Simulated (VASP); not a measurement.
# Si8O in VASP: single point with PBE+D3(BJ)

Aim: the single point of Si8O with PBE+D3(BJ).

Everything below comes from runs of VASP 6.6.1. Logs are shortened: lines on timing, memory, paths and dates and some standing lists are left out, and cuts for length are marked.

### Step 1. The cell of the first run

The cell holds a slab with vacuum, 9 atoms: a = 3.816 Å, b = 6.313 Å, c = 21.332 Å, α = 90.00°, β = 90.00°, γ = 90.00°.

### Step 2. Single point, PBE+D3(BJ), collinear spin, ferromagnetic start

Contents of INCAR:

```
SYSTEM = Si8O
PREC = Accurate
ENCUT = 520
EDIFF = 1E-6
ISMEAR = 0
SIGMA = 0.05
LREAL = .FALSE.
LASPH = .TRUE.
NELM = 150
ALGO = Normal
ISIF = 2
LWAVE = .FALSE.
LCHARG = .FALSE.
ISPIN = 2
MAGMOM = 0 0 0 0 0 0 0 0 2
LORBIT = 11
LDIPOL = .TRUE.
IDIPOL = 3
DIPOL = 0.5 0.5 0.313
GGA = PE
IVDW = 12
NBANDS = 33
```

Contents of KPOINTS:

```
Automatic mesh
0
G
  7 4 1
  0 0 0
```

Contents of POSCAR:

```
Si8O
1.0
    3.8155170209      0.0000000000      0.0000000000
    0.0000000000      6.3129357835      0.0000000000
    0.0000000000      0.0000000000     21.3318711348
Si O
8 1
Direct
    0.0000000000      0.9369021389      0.1875128522
    0.0000000000      0.5630978611      0.1875128522
    0.5000000000      0.4369021389      0.2391466205
    0.5000000000      0.0630978611      0.2391466205
    0.5000000000      0.9332664455      0.3430438269
    0.5000000000      0.5667335545      0.3430438269
    0.0000000000      0.4266292811      0.3858954089
    0.0000000000      0.0733707189      0.3858954089
    0.1666666667      0.5932959478      0.5030909416
```

Potentials or basis: VASP PAW PBE potentials, release 64 (Si, O).

Run with:

```sh
$ cat potpaw_PBE.64/Si/POTCAR potpaw_PBE.64/O/POTCAR > POTCAR
$ mpirun -np 1 vasp_std > vasp.out
```

OUTCAR:

```text
SYSTEM = Si8O
   PREC = Accurate
   ENCUT = 520
   EDIFF = 1E-6
   ISMEAR = 0
   LREAL = .FALSE.
   LASPH = .TRUE.
   NELM = 150
   ISIF = 2
   ISPIN = 2
   LORBIT = 11
   GGA = PE
   IVDW = 12
 IVDW          = 12

 ion  position               nearest neighbor table
   1  0.000  0.937  0.188-   4 2.34   4 2.34   2 2.36
   2  0.000  0.563  0.188-   3 2.34   3 2.34   1 2.36
   3  0.500  0.437  0.239-   2 2.34   2 2.34   4 2.36   6 2.36
   4  0.500  0.063  0.239-   1 2.34   1 2.34   3 2.36   5 2.36
   5  0.500  0.933  0.343-   8 2.29   8 2.29   6 2.31   4 2.36
   6  0.500  0.567  0.343-   7 2.29   7 2.29   5 2.31   3 2.36
   7  0.000  0.427  0.386-   8 2.23   6 2.29   6 2.29
   8  0.000  0.073  0.386-   7 2.23   5 2.29   5 2.29
   9  0.167  0.593  0.503-

  LATTYP: Found a simple orthorhombic cell.
 ALAT       =     3.8155170209
 B/A-ratio  =     1.6545426869
 C/A-ratio  =     5.5908205934

  Lattice vectors:

 A1 = (   3.8155170209,   0.0000000000,   0.0000000000)
 A2 = (   0.0000000000,   6.3129357835,   0.0000000000)
 A3 = (   0.0000000000,   0.0000000000,  21.3318711348)

Analysis of symmetry for initial positions (statically):
=====================================================================
 Subroutine PRICEL returns:
 Original cell was already a primitive cell.

 Routine SETGRP: Setting up the symmetry group for a
 simple orthorhombic supercell.

 Subroutine GETGRP returns: Found  1 space group operations
 (whereof  1 operations were pure point group operations)
 out of a pool of  8 trial point group operations.

The static configuration has the point symmetry C_1 .

Analysis of symmetry for dynamics (positions and initial velocities):
=====================================================================
 Subroutine PRICEL returns:
 Original cell was already a primitive cell.

 Routine SETGRP: Setting up the symmetry group for a
 simple orthorhombic supercell.

 Subroutine GETGRP returns: Found  1 space group operations
 (whereof  1 operations were pure point group operations)
 out of a pool of  8 trial point group operations.

The dynamic configuration has the point symmetry C_1 .

Analysis of structural, dynamic, and magnetic symmetry:
=====================================================================
 Subroutine PRICEL returns:
 Original cell was already a primitive cell.

 Routine SETGRP: Setting up the symmetry group for a
 simple orthorhombic supercell.

 Subroutine GETGRP returns: Found  1 space group operations
 (whereof  1 operations were pure point group operations)
 out of a pool of  8 trial point group operations.

The overall configuration has the point symmetry C_1 .

 Subroutine INISYM returns: Found  1 space group operations
 (whereof  1 operations are pure point group operations),
 and found     1 'primitive' translations

----------------------------------------------------------------------------------------

                                     Primitive cell

  volume of cell :     513.8232

  direct lattice vectors                    reciprocal lattice vectors
     3.815517021  0.000000000  0.000000000     0.262087679  0.000000000  0.000000000
     0.000000000  6.312935784  0.000000000     0.000000000  0.158404906  0.000000000
     0.000000000  0.000000000 21.331871135     0.000000000  0.000000000  0.046878213

  length of vectors
     3.815517021  6.312935784 21.331871135     0.262087679  0.158404906  0.046878213

  position of ions in fractional coordinates (direct lattice)
     0.000000000  0.936902139  0.187512852
     0.000000000  0.563097861  0.187512852
     0.500000000  0.436902139  0.239146621
     0.500000000  0.063097861  0.239146621
     0.500000000  0.933266446  0.343043827
     0.500000000  0.566733554  0.343043827
     0.000000000  0.426629281  0.385895409
     0.000000000  0.073370719  0.385895409
     0.166666667  0.593295948  0.503090942
[... 57 lines left out ...]
   number of dos      NEDOS =    301   number of ions     NIONS =      9
   total plane-waves  NPLWV = 215040
   dimension x,y,z NGX =    28 NGY =   48 NGZ =  160
   dimension x,y,z NGXF=    56 NGYF=   96 NGZF=  320
   ions per type =               8   1
   NGX,Y,Z   is equivalent  to a cutoff of  12.20, 12.64, 12.47 a.u.
   NGXF,Y,Z  is equivalent  to a cutoff of  24.40, 25.28, 24.94 a.u.
 SYSTEM =  Si8O
   PREC   = accura    normal or accurate (medium, high low for compatibility)
   ISTART =      0    job   : 0-new  1-cont  2-samecut
   ICHARG =      2    charge: 1-file 2-atom 10-const
   ISPIN  =      2    spin polarized calculation?
   LNONCOLLINEAR =      F non collinear calculations
   LSORBIT =      F    spin-orbit coupling
   LASPH  =      T    aspherical Exc in radial PAW
   ENCUT  =  520.0 eV  38.22 Ry    6.18 a.u.   7.09 11.74 39.66*2*pi/ulx,y,z
   NELM   =    150;   NELMIN=  2; NELMDL= -5     # of ELM steps
   EDIFF  = 0.1E-05   stopping-criterion for ELM
   LREAL  =      F    real-space projection
[... 7 lines left out ...]
   TEBEG  =    0.0;   TEEND  =   0.0 temperature during run
   PSTRESS=    0.0 pullay stress
   NELECT =      38.0000    total number of electrons
   NUPDOWN=      -1.0000    fix difference up-down
   EMIN   =  10.00;   EMAX   =-10.00  energy-range for DOS
   EFERMI =   0.00;   METHOD = LEGACY
   ISMEAR =     0;   SIGMA  =   0.05  broadening in eV -4-tet -1-fermi 0-gaus
   EFERMI_NEDOS =   21; number of points for ismear=-14 and -15
   IALGO  =     38    algorithm
   IMIX   =      4    mixing-type and parameters
     AMIX     =   0.40;   BMIX     =  1.00
     AMIX_MAG =   1.60;   BMIX_MAG =  1.00
  volume/ion in A,a.u.               =      57.09       385.27
  Fermi-wavevector in a.u.,A,eV,Ry     =   0.687171  1.298565  6.424724  0.472204
  Thomas-Fermi vector in A             =   1.767609
   LORBIT       =     11    0 simple, 1 ext, 2 COOP (PROOUT), +10 PAW based schemes
   GGA     = PE    functional components
   LHFCALC =     F    Hartree Fock is set to
   AEXX    =    0.0000 exact exchange contribution
   IVDW    =    12    specifies the selected vdW correction
   LEPSILON=     F    determine dielectric tensor
   LRPA    =     F    only Hartree local field effects (RPA)
 spin polarized calculation
 Gauss-broadening in eV      SIGMA  =   0.05
  energy-cutoff  :      520.00
  volume of cell :      513.82
 maximum number of plane-waves:     13860
   NGX = 15   NGY = 23   NGZ = 79

 dipolmoment           0.000000      0.000000     -0.047365 electrons x Angstroem

 number of electron      37.9999997 magnetization       1.5339333

 dipolmoment           0.000000      0.000000      0.319342 electrons x Angstroem

 Free energy of the ion-electron system (eV)
  ---------------------------------------------------
  ext. energy  EPLUGINS =         0.00000000
  ---------------------------------------------------
  free energy    TOTEN  =       -42.28013440 eV

  energy without entropy =      -42.27737760  energy(sigma->0) =      -42.27875600

 E-fermi :  -2.1408     XC(G=0):  -3.9134

 val. band max:       -2.1934715008   @ k =   0.4286  -0.2500   0.0000
 cond. band min:      -2.1245545700   @ k =   0.4286   0.0000   0.0000
 fundamental gap:      0.0689169308
 Fermi energy:        -2.1408321804

 spin component 1

 k-point     1 :       0.0000    0.0000    0.0000
  band No.  band energies     occupation
      1     -19.1875      1.00000
      2     -13.8172      1.00000
      3     -12.4796      1.00000
      4     -11.4389      1.00000
      5     -10.0272      1.00000
      6      -9.4311      1.00000
[... 499 lines left out ...]
     30       2.7407      0.00000
     31       2.9973      0.00000
 Fermi energy:        -2.1408321804

 spin component 2

 k-point     1 :       0.0000    0.0000    0.0000
  band No.  band energies     occupation
      1     -16.6125      1.00000
      2     -13.8009      1.00000
      3     -12.4751      1.00000
      4     -11.4342      1.00000
      5     -10.0266      1.00000
      6      -9.4032      1.00000
[... 499 lines left out ...]
     30       2.7715      0.00000
     31       3.0106      0.00000
 [bands above 31 left out]

------------------------ aborting loop because EDIFF is reached ----------------------------------------

 vacuum level on the upper side and lower side of the slab       (xc-potential included)         1.094        -1.252

 Edisp (eV)   -2.16530

 E8    (eV) :    -0.9306

  FORCE on cell =-STRESS in cart. coord.  units (eV):
  Direction    XX          YY          ZZ          XY          YZ          ZX
  --------------------------------------------------------------------------------------
  -------------------------------------------------------------------------------------
  Total       1.48222    -1.29026    -4.86428    -0.34651    -1.27754    -1.04198
  in kB       4.62178    -4.02321   -15.16754    -1.08048    -3.98355    -3.24906
  external pressure =       -4.86 kB  Pullay stress =        0.00 kB

 VOLUME and BASIS-vectors are now :
 -----------------------------------------------------------------------------
  energy-cutoff  :      520.00
  volume of cell :      513.82
      direct lattice vectors                 reciprocal lattice vectors
     3.815517021  0.000000000  0.000000000     0.262087679  0.000000000  0.000000000
     0.000000000  6.312935784  0.000000000     0.000000000  0.158404906  0.000000000
     0.000000000  0.000000000 21.331871135     0.000000000  0.000000000  0.046878213

 POSITION                                       TOTAL-FORCE (eV/Angst)
 -----------------------------------------------------------------------------------
      0.00000      5.91460      4.00000         0.005425     -0.725888      0.565137
      0.00000      3.55480      4.00000         0.012251      0.717597      0.591129
      1.90776      2.75814      5.10144         0.026248     -0.008602     -0.585640
      1.90776      0.39833      5.10144        -0.003678      0.039924     -0.650374
      1.90776      5.89165      7.31777        -0.004328      0.004420      0.089938
      1.90776      3.57775      7.31777        -0.038953      0.078630     -0.089107
      0.00000      2.69328      8.23187         0.356184      0.885986      1.434922
      0.00000      0.46318      8.23187         0.021318     -0.535996      0.166075
      0.63592      3.74544     10.73187        -0.374469     -0.456070     -1.522082
 -----------------------------------------------------------------------------------
    total drift:                                0.000028      0.000005      0.000095

  FREE ENERGIE OF THE ION-ELECTRON SYSTEM (eV)
  ---------------------------------------------------
  free  energy   TOTEN  =       -44.4454364962 eV

  energy  without entropy=      -44.4426796934  energy(sigma->0) =      -44.44405809

 vacuum level on the upper side and lower side of the slab         4.904         2.523

 total charge

# of ion       s       p       d       tot
------------------------------------------
    1        0.791   0.850   0.000   1.641
    2        0.790   0.852   0.000   1.643
    3        0.759   0.912   0.000   1.671
    4        0.763   0.905   0.000   1.668
    5        0.758   0.944   0.000   1.702
    6        0.757   0.949   0.000   1.707
    7        0.778   0.876   0.000   1.654
    8        0.790   0.896   0.000   1.686
    9        1.614   3.001   0.000   4.615
--------------------------------------------------
tot          7.800  10.186   0.000  17.986

 magnetization (x)

# of ion       s       p       d       tot
------------------------------------------
    1       -0.010  -0.041   0.000  -0.050
    2        0.001   0.022   0.000   0.024
    3       -0.002  -0.005   0.000  -0.007
    4        0.003   0.003   0.000   0.006
    5       -0.002  -0.007   0.000  -0.010
    6        0.001   0.005   0.000   0.006
    7       -0.005  -0.036   0.000  -0.041
    8        0.008   0.065   0.000   0.073
    9        0.012   1.170   0.000   1.183
--------------------------------------------------
tot          0.008   1.175   0.000   1.184
```

Run time: 55 min. Hardware: 1 thread of Intel Xeon 8259CL, shared host; peak memory 0.89 GiB.

What came out:

```
Free energy                                           : -44.4454 eV
Largest force                                         : 1.724 eV/Å
Net moment                                            : 1.53 μB per cell
Site moments                                          : Si -0.05, +0.02, -0.01, +0.01, -0.04, +0.07 (each value once); O +1.18 μB
Valence electrons inside the program's atomic spheres : Si 1.64, 1.67, 1.70, 1.71, 1.65, 1.69 (each value once); O 4.62
Dispersion energy per atom                            : -0.241 eV
```

Forces on the atoms (eV/Å):
```
Si   0.005 -0.726  0.565
Si   0.012  0.718  0.591
Si   0.026 -0.009 -0.586
Si  -0.004  0.040 -0.650
Si  -0.004  0.004  0.090
Si  -0.039  0.079 -0.089
Si   0.356  0.886  1.435
Si   0.021 -0.536  0.166
O   -0.374 -0.456 -1.522
```
